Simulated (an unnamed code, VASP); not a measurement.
**Two plane-wave programs on Mn**

```
Mn
1.0
    -1.34108    1.63153    1.19622
     1.63153   -1.34108    1.19622
     2.73379    2.73379   -0.66426
Mn
2
Direct
  0.04169 0.95831 0.00000
  0.70831 0.29169 0.50000
```

Alike in both runs: task single point; functional revPBE; k mesh 16 × 16 × 9; occupations fermi-dirac, width 0.1 eV; no spin polarisation.

|  | VASP | unnamed code |
| --- | --- | --- |
| version | VASP 6.6.1 | unnamed code |
| potentials or method | VASP PAW PBE potentials, release 64 (Mn_pv) | plane waves (420 eV) with PAW, scalar-relativistic |
| plane-wave cutoff (eV) | 520 | 420 |
| valence electrons in the cell | 26 | 30 |

|  | VASP | unnamed code | unnamed code less VASP |
| --- | --- | --- | --- |
| pressure (GPa) | 26.8 | 26.8 | -0.02 |
| traceless stress, the component that is largest in VASP (GPa) | -0.04 | -0.07 | -0.035 |

VASP's potentials were made for PBE, not for revPBE. With one functional, cell and mesh, what is left measures potentials, basis and numerics. VASP's potentials hold 26 valence electrons a cell and the unnamed code's 30, so a difference there can come from the potentials and not from the codes.
